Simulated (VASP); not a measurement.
# Sb (R-3m) in VASP: a series of runs

Sb is run at these levels: PBE-based screened hybrid with 5 % exact exchange, PBE-based screened hybrid with 10 % exact exchange, PBE-based screened hybrid with 15 % exact exchange, PBE-based screened hybrid with 20 % exact exchange, PBE-based screened hybrid with 25 % exact exchange, PBE-based screened hybrid with 30 % exact exchange; tasks: single point.

Program: VASP 6.6.1. These are calculated values, not measurements. Logs are shortened: lines on timing, memory, paths and dates and some standing lists are left out, and cuts for length are marked.

### 1 The cell of the first run

Symmetry: R-3m, No. 166, trigonal system. Conventional cell: a = 4.308 Å, b = 4.308 Å, c = 11.274 Å, α = 90.00°, β = 90.00°, γ = 120.00°. Sb (site symmetry 3m) has 6 Sb at 2.91 to 3.35 Å within 3.8 Å.

### 2 Single point, PBE-based screened hybrid with 5 % exact exchange

File POSCAR:

```
Sb
1.0
    2.1542000000      1.2437279499      3.7580000000
   -2.1542000000      1.2437279499      3.7580000000
    0.0000000000     -2.4874558998      3.7580000000
Sb
2
Direct
    0.7665100000      0.7665100000      0.7665100000
    0.2334900000      0.2334900000      0.2334900000
```

File INCAR.step1:

```
PREC     = Accurate       # precision mode
ENCUT    = 520            # plane-wave cutoff, eV
EDIFF    = 1E-5           # SCF threshold, eV
ISMEAR   = -1             # smearing method
SIGMA    = 0.05           # smearing width, eV
LREAL    = F              # projectors in reciprocal space
LASPH    = T              # aspherical terms in the spheres
NELM     = 60             # most SCF steps
ALGO     = Normal         # electronic algorithm
ISIF     = 2              # what is computed and relaxed
LWAVE    = T              # write WAVECAR
LCHARG   = F              # write CHGCAR
GGA      = PE             # functional
NBANDS   = 12             # bands
```

File INCAR.step2:

```
PREC     = Accurate       # precision mode
ENCUT    = 520            # plane-wave cutoff, eV
EDIFF    = 1E-6           # SCF threshold, eV
ISMEAR   = -1             # smearing method
SIGMA    = 0.05           # smearing width, eV
LREAL    = F              # projectors in reciprocal space
LASPH    = T              # aspherical terms in the spheres
NELM     = 60             # most SCF steps
ALGO     = Normal         # electronic algorithm
ISIF     = 2              # what is computed and relaxed
LWAVE    = F              # write WAVECAR
LCHARG   = F              # write CHGCAR
GGA      = PE             # functional
LHFCALC  = T              # exact exchange
AEXX     = 0.05           # exact-exchange fraction
HFSCREEN = 0.2            # screening, 1/A
PRECFOCK = Normal       
ISTART   = 1            
NBANDS   = 12             # bands
```

File KPOINTS:

```
Automatic mesh
0
Gamma
  4 4 4
```

Potentials or basis: VASP PAW PBE potentials, release 64 (Sb).

On the command line:

```console
$ cat potpaw_PBE.64/Sb/POTCAR > POTCAR
$ cp INCAR.step1 INCAR
$ mpirun -np 1 vasp_std > vasp.out
$ cp INCAR.step2 INCAR
$ mpirun -np 1 vasp_std > vasp.out
```

OUTCAR:

```text
PREC = Accurate
   ENCUT = 520
   EDIFF = 1E-6
   ISMEAR = -1
   LREAL = F
   LASPH = T
   NELM = 60
   ISIF = 2
   GGA = PE
   LHFCALC = T
   AEXX = 0.05
   HFSCREEN = 0.2
   PRECFOCK = Normal
   ISTART = 1

 ion  position               nearest neighbor table
   1  0.767  0.767  0.767-   2 2.91   2 2.91   2 2.91   2 3.35   2 3.35   2 3.35
   2  0.233  0.233  0.233-   1 2.91   1 2.91   1 2.91   1 3.35   1 3.35   1 3.35

  LATTYP: Found a trigonal (rhomboedric) cell.
 ALAT       =     4.5066618304
 COS(alpha) =     0.5430253624

  Lattice vectors:

 A1 = (   2.1542000000,   1.2437279499,   3.7580000000)
 A2 = (  -2.1542000000,   1.2437279499,   3.7580000000)
 A3 = (   0.0000000000,  -2.4874558998,   3.7580000000)

Analysis of symmetry for initial positions (statically):
=====================================================================
 Subroutine PRICEL returns:
 Original cell was already a primitive cell.

 Routine SETGRP: Setting up the symmetry group for a
 trigonal (rhombohedral) supercell.

 Subroutine GETGRP returns: Found 12 space group operations
 (whereof 12 operations were pure point group operations)
 out of a pool of 12 trial point group operations.

The static configuration has the point symmetry D_3d.

Analysis of symmetry for dynamics (positions and initial velocities):
=====================================================================
 Subroutine PRICEL returns:
 Original cell was already a primitive cell.

 Routine SETGRP: Setting up the symmetry group for a
 trigonal (rhombohedral) supercell.

 Subroutine GETGRP returns: Found 12 space group operations
 (whereof 12 operations were pure point group operations)
 out of a pool of 12 trial point group operations.

The dynamic configuration has the point symmetry D_3d.

 Subroutine INISYM returns: Found 12 space group operations
 (whereof 12 operations are pure point group operations),
 and found     1 'primitive' translations

----------------------------------------------------------------------------------------

                                     Primitive cell

  volume of cell :      60.4115

  direct lattice vectors                    reciprocal lattice vectors
     2.154200000  1.243727950  3.758000000     0.232104726  0.134005726  0.088699663
    -2.154200000  1.243727950  3.758000000    -0.232104726  0.134005726  0.088699663
     0.000000000 -2.487455900  3.758000000     0.000000000 -0.268011452  0.088699663

  length of vectors
     4.506661830  4.506661830  4.506661830     0.282307932  0.282307932  0.282307932

  position of ions in fractional coordinates (direct lattice)
     0.766510000  0.766510000  0.766510000
     0.233490000  0.233490000  0.233490000

  ion indices of the primitive-cell ions
   primitive index   ion index
                 1           1
                 2           2

----------------------------------------------------------------------------------------

 KPOINTS: Automatic mesh

Automatic generation of k-mesh.
 Grid dimensions read from file:
 generate k-points for:    4    4    4

 Generating k-lattice:

  Cartesian coordinates                     Fractional coordinates (reciprocal lattice)
     0.058026181  0.033501431  0.022174916     0.250000000  0.000000000  0.000000000
    -0.058026181  0.033501431  0.022174916     0.000000000  0.250000000  0.000000000
     0.000000000 -0.067002863  0.022174916     0.000000000  0.000000000  0.250000000

  Length of vectors
     0.070576983  0.070576983  0.070576983

  Shift w.r.t. Gamma in fractional coordinates (k-lattice)
     0.000000000  0.000000000  0.000000000

 Subroutine IBZKPT returns following result:
 ===========================================

 Found     13 irreducible k-points:

 Following reciprocal coordinates:
            Coordinates               Weight
  0.000000  0.000000  0.000000      1.000000
  0.250000 -0.000000  0.000000      6.000000
  0.500000 -0.000000  0.000000      3.000000
  0.250000  0.250000  0.000000      6.000000
  0.500000  0.250000 -0.000000     12.000000
 -0.250000  0.250000  0.000000      6.000000
  0.500000  0.500000  0.000000      3.000000
  0.250000  0.250000  0.250000      2.000000
  0.500000  0.250000  0.250000      6.000000
 -0.250000  0.250000  0.250000      6.000000
  0.500000  0.500000  0.250000      6.000000
 -0.250000  0.500000  0.250000      6.000000
  0.500000  0.500000  0.500000      1.000000
   k-points           NKPTS =     13   k-points in BZ     NKDIM =     64   number of bands    NBANDS=     12
   number of dos      NEDOS =    301   number of ions     NIONS =      2
   total plane-waves  NPLWV =  46656
   dimension x,y,z NGX =    36 NGY =   36 NGZ =   36
   dimension x,y,z NGXF=    72 NGYF=   72 NGZF=   72
   ions per type =               2
   NGX,Y,Z   is equivalent  to a cutoff of  13.28, 13.28, 13.28 a.u.
   NGXF,Y,Z  is equivalent  to a cutoff of  26.56, 26.56, 26.56 a.u.
 SYSTEM =  unknown system
   PREC   = accura    normal or accurate (medium, high low for compatibility)
   ISTART =      1    job   : 0-new  1-cont  2-samecut
   ICHARG =      0    charge: 1-file 2-atom 10-const
   ISPIN  =      1    spin polarized calculation?
   LNONCOLLINEAR =      F non collinear calculations
   LSORBIT =      F    spin-orbit coupling
   LASPH  =      T    aspherical Exc in radial PAW
   ENCUT  =  520.0 eV  38.22 Ry    6.18 a.u.   8.38  8.38  8.38*2*pi/ulx,y,z
   NELM   =     60;   NELMIN=  2; NELMDL=  0     # of ELM steps
   EDIFF  = 0.1E-05   stopping-criterion for ELM
   LREAL  =      F    real-space projection
   EDIFFG = 0.1E-04   stopping-criterion for IOM
   NSW    =      0    number of steps for IOM
   IBRION =     -1    ionic relax: 0-MD 1-quasi-New 2-CG
   NFREE  =      0    steps in history (QN), initial steepest desc. (CG)
   ISIF   =      2    stress and relaxation
   ISYM   =      3    0-nonsym 1-usesym 2-fastsym
   POTIM  = 0.5000    time-step for ionic-motion
   TEBEG  =    0.0;   TEEND  =   0.0 temperature during run
   PSTRESS=    0.0 pullay stress
   NELECT =      10.0000    total number of electrons
   NUPDOWN=      -1.0000    fix difference up-down
   EMIN   =  10.00;   EMAX   =-10.00  energy-range for DOS
   EFERMI =   0.00;   METHOD = LEGACY
   ISMEAR =    -1;   SIGMA  =   0.05  broadening in eV -4-tet -1-fermi 0-gaus
   EFERMI_NEDOS =   21; number of points for ismear=-14 and -15
   IALGO  =     38    algorithm
   IMIX   =      1    mixing-type and parameters
     AMIX     =   0.40;   BMIX     =  1.00
     AMIX_MAG =   1.60;   BMIX_MAG =  1.00
  volume/ion in A,a.u.               =      30.21       203.84
  Fermi-wavevector in a.u.,A,eV,Ry     =   0.898880  1.698637 10.993305  0.807985
  Thomas-Fermi vector in A             =   2.021644
   LORBIT       =      0    0 simple, 1 ext, 2 COOP (PROOUT), +10 PAW based schemes
   GGA     = PE    functional components
   LHFCALC =     T    Hartree Fock is set to
   PRECFOCK=normal    Normal, Fast or Accurate (Low or Medium for compatibility)
   ENCUT4O =  -1.0   cutoff for four orbital integrals eV
   NKREDX  =     1    reduce k-point grid by
   NKREDY  =     1    reduce k-point grid by
   NKREDZ  =     1    reduce k-point grid by
   AEXX    =    0.0500 exact exchange contribution
   HFSCREEN=    0.2000 screening length (either q_TF or 0.3 A-1)
   HFSCREENC=   0.2000 screening length for correlation (either q_TF or 0.3 A-1)
   ENCUTFOCK=  -1.0 apply spherical cutoff to Coloumb kernel
   IVDW    =     0    specifies the selected vdW correction
   LEPSILON=     F    determine dielectric tensor
   LRPA    =     F    only Hartree local field effects (RPA)
 non-spin polarized calculation
  energy-cutoff  :      520.00
  volume of cell :       60.41
 maximum number of plane-waves:      1636
 NGX is ok and might be reduce to    36

 number of electron      10.0000000 magnetization

 Free energy of the ion-electron system (eV)
  ---------------------------------------------------
  ext. energy  EPLUGINS =         0.00000000
  ---------------------------------------------------
  free energy    TOTEN  =        -8.63213067 eV

  energy without entropy =       -8.62748961  energy(sigma->0) =       -8.62981014

 E-fermi :   7.0188     XC(G=0):  -9.2167

 val. band max:        6.9428828363   @ k =   0.5000  -0.0000   0.0000
 cond. band min:       7.0924860462   @ k =   0.5000  -0.0000   0.0000
 fundamental gap:      0.1496032099
 Fermi energy:         7.0188005560

 k-point     1 :       0.0000    0.0000    0.0000
  band No.  band energies     occupation
      1      -5.7577      2.00000
      2       2.3750      2.00000
      3       5.1197      2.00000
      4       5.3988      2.00000
      5       5.3988      2.00000
      6       9.4182      0.00000
      7      10.0504      0.00000
      8      10.0504      0.00000
      9      12.4333      0.00000
     10      12.4333      0.00000
     11      12.5853      0.00000
     12      13.9637      0.00000

 k-point     2 :       0.2500   -0.0000    0.0000
  band No.  band energies     occupation
      1      -5.0581      2.00000
      2       0.1091      2.00000
      3       5.1861      2.00000
      4       5.2869      2.00000
      5       6.1572      2.00000
      6       8.5723      0.00000
      7       8.6931      0.00000
      8       8.7745      0.00000
      9      12.2699      0.00000
     10      12.8533      0.00000
     11      13.3758      0.00000
     12      17.1626      0.00000

 k-point     3 :       0.5000   -0.0000    0.0000
  band No.  band energies     occupation
      1      -3.3417      2.00000
      2      -2.6056      2.00000
      3       5.2543      2.00000
      4       5.3715      2.00000
      5       6.9429      1.64059
      6       7.0925      0.37276
      7       7.4849      0.00018
      8       7.7880      0.00000
      9      14.9581      0.00000
     10      15.5890      0.00000
     11      16.4725      0.00000
     12      16.5115      0.00000
[... 121 lines left out ...]
 k-point    12 :      -0.2500    0.5000    0.2500
  band No.  band energies     occupation
      1      -2.8592      2.00000
      2      -1.9224      2.00000
      3       2.1785      2.00000
      4       2.1958      2.00000
      5       6.5462      1.99984
      6       7.9965      0.00000
      7      11.9205      0.00000
      8      11.9352      0.00000
      9      13.4794      0.00000
     10      13.6533      0.00000
     11      17.6013      0.00000
     12      17.6424      0.00000

 k-point    13 :       0.5000    0.5000    0.5000
  band No.  band energies     occupation
      1      -4.1798      2.00000
      2      -1.9499      2.00000
      3       5.8947      2.00000
      4       5.8947      2.00000
      5       6.8256      1.95891
      6       7.4141      0.00074
      7       7.4141      0.00074
      8       8.4000      0.00000
      9      14.3922      0.00000
     10      16.0417      0.00000
     11      16.0417      0.00000
     12      16.5194      0.00000

------------------------ aborting loop because EDIFF is reached ----------------------------------------

  FORCE on cell =-STRESS in cart. coord.  units (eV):
  Direction    XX          YY          ZZ          XY          YZ          ZX
  --------------------------------------------------------------------------------------
  -------------------------------------------------------------------------------------
  Total        1.0120206      1.0120206      0.5473769      0.0000000      0.0000000      0.0000000
  in kB       26.8398762     26.8398762     14.5170254      0.0000000      0.0000000      0.0000000
  external PRESSURE =      22.7322593 kB  Pullay stress =       0.0000000 kB

 VOLUME and BASIS-vectors are now :
 -----------------------------------------------------------------------------
  energy-cutoff  :      520.00
  volume of cell :       60.41
      direct lattice vectors                 reciprocal lattice vectors
     2.154200000  1.243727950  3.758000000     0.232104726  0.134005726  0.088699663
    -2.154200000  1.243727950  3.758000000    -0.232104726  0.134005726  0.088699663
     0.000000000 -2.487455900  3.758000000     0.000000000 -0.268011452  0.088699663

 POSITION                                       TOTAL-FORCE (eV/Angst)
 -----------------------------------------------------------------------------------
      0.00000      0.00000      8.64163         0.000000      0.000000      0.098542
      0.00000      0.00000      2.63237         0.000000     -0.000000     -0.098542
 -----------------------------------------------------------------------------------
    total drift:                               -0.000000     -0.000000     -0.000000

  FREE ENERGIE OF THE ION-ELECTRON SYSTEM (eV)
  ---------------------------------------------------
  free  energy   TOTEN  =        -8.6321306674 eV

  energy  without entropy=       -8.6274896135  energy(sigma->0) =       -8.62981014
```

Run time: 17 min. Hardware: 1 thread of Intel Xeon Platinum 8375C at 2.90GHz (Ice Lake), shared host; peak memory 0.3 GiB.

Results:

- Free energy: -8.6321 eV
- Pressure: 2.3 GPa
- Largest force: 0.099 eV/Å

Forces in eV/Å, atoms in the order of the input:
```
Sb   0.000  0.000  0.099
Sb   0.000  0.000 -0.099
```

Caveat: the k points lie up to 0.44 Å⁻¹ apart; the PAW data sets were made with another functional, which shifts forces and pressure a little; spin-orbit coupling is left out, which moves the levels of the heavy elements.

### 3 Single point, PBE-based screened hybrid with 10 % exact exchange

POSCAR is that of step 2.

File INCAR.step1:

```
PREC = Accurate ; ENCUT = 520
EDIFF = 1E-5 ; ISMEAR = -1
SIGMA = 0.05 ; LREAL = F
LASPH = T ; NELM = 100
ALGO = Normal ; ISIF = 2
LWAVE = T ; LCHARG = F
GGA = PE ; NBANDS = 12
```

File INCAR.step2:

```
PREC = Accurate ; ENCUT = 520
EDIFF = 1E-6 ; ISMEAR = -1
SIGMA = 0.05 ; LREAL = F
LASPH = T ; NELM = 100
ALGO = Normal ; ISIF = 2
LWAVE = F ; LCHARG = F
GGA = PE ; LHFCALC = T
AEXX = 0.1 ; HFSCREEN = 0.2
PRECFOCK = Normal ; ISTART = 1
NBANDS = 12
```

File KPOINTS:

```
regular mesh
0
Gamma
  4 4 4
```

Potentials or basis: VASP PAW PBE potentials, release 64 (Sb).

On the command line:

```console
$ cat potpaw_PBE.64/Sb/POTCAR > POTCAR
$ cp INCAR.step1 INCAR
$ mpirun -np 1 vasp_std > vasp.out
$ cp INCAR.step2 INCAR
$ mpirun -np 1 vasp_std > vasp.out
```

It took 21 min on 1 thread of Intel Xeon Platinum 8375C at 2.90GHz (Ice Lake), shared host; peak memory 0.3 GiB.

It converged, with:

```yaml
Free_energy: -8.9876 eV
Pressure: 1.7 GPa
Largest_force: 0.164 eV/Å
```

Forces in eV/Å, atoms in the order of the input:
```
Sb   0.000  0.000  0.164
Sb   0.000  0.000 -0.164
```

Stress tensor (GPa, compression positive):
```
2.07 0.00 0.00
0.00 2.07 0.00
0.00 0.00 0.99
```

Levels at points of the mesh, in eV from the Fermi level:
```
           k point  band 1  band 2  band 3  band 4  band 5  band 6  band 7  band 8  band 9  band 10
(0.00, 0.00, 0.00)  -13.08   -4.73   -1.98   -1.69   -1.69    2.46    3.12    3.12    5.50     5.50
(0.50, 0.00, 0.00)  -10.61   -9.86   -1.84   -1.72   -0.11    0.10    0.50    0.80    8.07     8.69
(0.50, 0.50, 0.00)  -10.60   -8.12   -5.50   -3.75   -3.64    1.87    5.45    6.03    7.52     9.15
(0.50, 0.50, 0.50)  -11.47   -9.19   -1.19   -1.19   -0.18    0.42    0.42    1.41    7.50     9.15
```

Caveat: the k points lie up to 0.44 Å⁻¹ apart; the PAW data sets were made with another functional, which shifts forces and pressure a little; spin-orbit coupling is left out, which moves the levels of the heavy elements.

### 4 Single point, PBE-based screened hybrid with 15 % exact exchange

POSCAR is that of step 3.

File INCAR.step1:

```
SYSTEM = Sb
PREC     = Accurate       ! precision mode
ENCUT    = 520            ! plane-wave cutoff, eV
EDIFF    = 1E-5           ! SCF threshold, eV
ISMEAR   = -1             ! smearing method
SIGMA    = 0.05           ! smearing width, eV
LREAL    = .FALSE.        ! projectors in reciprocal space
LASPH    = .TRUE.         ! aspherical terms in the spheres
NELM     = 80             ! most SCF steps
ALGO     = Normal         ! electronic algorithm
ISIF     = 2              ! what is computed and relaxed
LWAVE    = .TRUE.         ! write WAVECAR
GGA      = PE             ! functional
NBANDS   = 12             ! bands
```

File INCAR.step2:

```
SYSTEM = Sb
PREC     = Accurate       ! precision mode
ENCUT    = 520            ! plane-wave cutoff, eV
EDIFF    = 1E-7           ! SCF threshold, eV
ISMEAR   = -1             ! smearing method
SIGMA    = 0.05           ! smearing width, eV
LREAL    = .FALSE.        ! projectors in reciprocal space
LASPH    = .TRUE.         ! aspherical terms in the spheres
NELM     = 80             ! most SCF steps
ALGO     = Normal         ! electronic algorithm
ISIF     = 2              ! what is computed and relaxed
LWAVE    = .FALSE.        ! write WAVECAR
LCHARG   = .TRUE.         ! write CHGCAR
GGA      = PE             ! functional
LHFCALC  = .TRUE.         ! exact exchange
AEXX     = 0.15           ! exact-exchange fraction
HFSCREEN = 0.2            ! screening, 1/A
PRECFOCK = Normal       
LELF     = .TRUE.         ! ELF
LVHAR    = .TRUE.       
ISTART   = 1            
NBANDS   = 12             ! bands
```

File KPOINTS:

```
regular mesh
0
G
  4 4 4
  0 0 0
```

On the command line:

```console
$ cat potpaw_PBE.64/Sb/POTCAR > POTCAR
$ cp INCAR.step1 INCAR
$ mpirun -np 1 vasp_std > vasp.out
$ cp INCAR.step2 INCAR
$ mpirun -np 1 vasp_std > vasp.out
```

It took 22 min on 1 thread of Intel Xeon Platinum 8375C at 2.90GHz (Ice Lake), shared host; peak memory 0.3 GiB.

Results (log left out):

```
Free energy   : -9.3704 eV
Pressure      : 1.1 GPa
Largest force : 0.237 eV/Å
```

Forces on the atoms (eV/Å):
```
Sb   0.000  0.000  0.237
Sb   0.000  0.000 -0.237
```

Stress tensor (GPa, compression positive):
```
1.41 0.00 0.00
0.00 1.41 0.00
0.00 0.00 0.49
```

Levels at points of the mesh, in eV from the Fermi level:
```
           k point  band 2  band 3  band 4  band 5  band 6  band 7  band 8  band 9
(0.00, 0.00, 0.00)   -4.82   -2.06   -1.77   -1.77    2.52    3.20    3.20    5.60
(0.50, 0.00, 0.00)  -10.09   -1.93   -1.80   -0.14    0.13    0.54    0.83    8.20
(0.50, 0.50, 0.00)   -8.31   -5.65   -3.87   -3.76    1.91    5.58    6.17    7.69
(0.50, 0.50, 0.50)   -9.41   -1.26   -1.26   -0.17    0.44    0.44    1.43    7.63
```

Caveat: the k points lie up to 0.44 Å⁻¹ apart; the PAW data sets were made with another functional, which shifts forces and pressure a little; spin-orbit coupling is left out, which moves the levels of the heavy elements.

[end of part 1 of 2]
